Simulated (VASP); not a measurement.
Input of a VASP 6.6.1 run:

Contents of INCAR:

```
PREC = Accurate ; ENCUT = 600
EDIFF = 1E-6 ; ISMEAR = 0
SIGMA = 0.1 ; LREAL = F
LASPH = T ; NELM = 120
ALGO = Normal ; ISIF = 2
LWAVE = F ; LCHARG = T
GGA = CA ; LELF = T
LVHAR = T ; NBANDS = 20
GGA_COMPAT = F
```

File KPOINTS:

```
regular mesh
0
Gamma
  6 6 6
```

Contents of POSCAR:

```
CdF2
1.0
    0.0000000000      2.7005188900      2.7005188900
    2.7005188900      0.0000000000      2.7005188900
    2.7005188900      2.7005188900      0.0000000000
Cd F
1 2
Direct
    0.0000000000      0.0000000000      0.0000000000
    0.2500000000      0.2500000000      0.2500000000
    0.7500000000      0.7500000000      0.7500000000
```

Potentials or basis: VASP PAW LDA potentials, release 64 (Cd, F).

Command:

```sh
$ cat potpaw_LDA.64/Cd/POTCAR potpaw_LDA.64/F/POTCAR > POTCAR
$ mpirun -np 1 vasp_std > vasp.out
```

Problem. Predict the pressure.

Solution. -5.7 GPa.

Problem. Estimate the band gap on the k mesh.

Solution. 2.79 eV (least direct gap 3.26 eV).

Caveat: the cell stands under tension. A k mesh can miss the band edges.

Run time: the LDA single point behind this (3 atoms in its input) took 9.9 s of wall time on one MPI rank of Intel Xeon 8481C. The host was shared with other jobs.
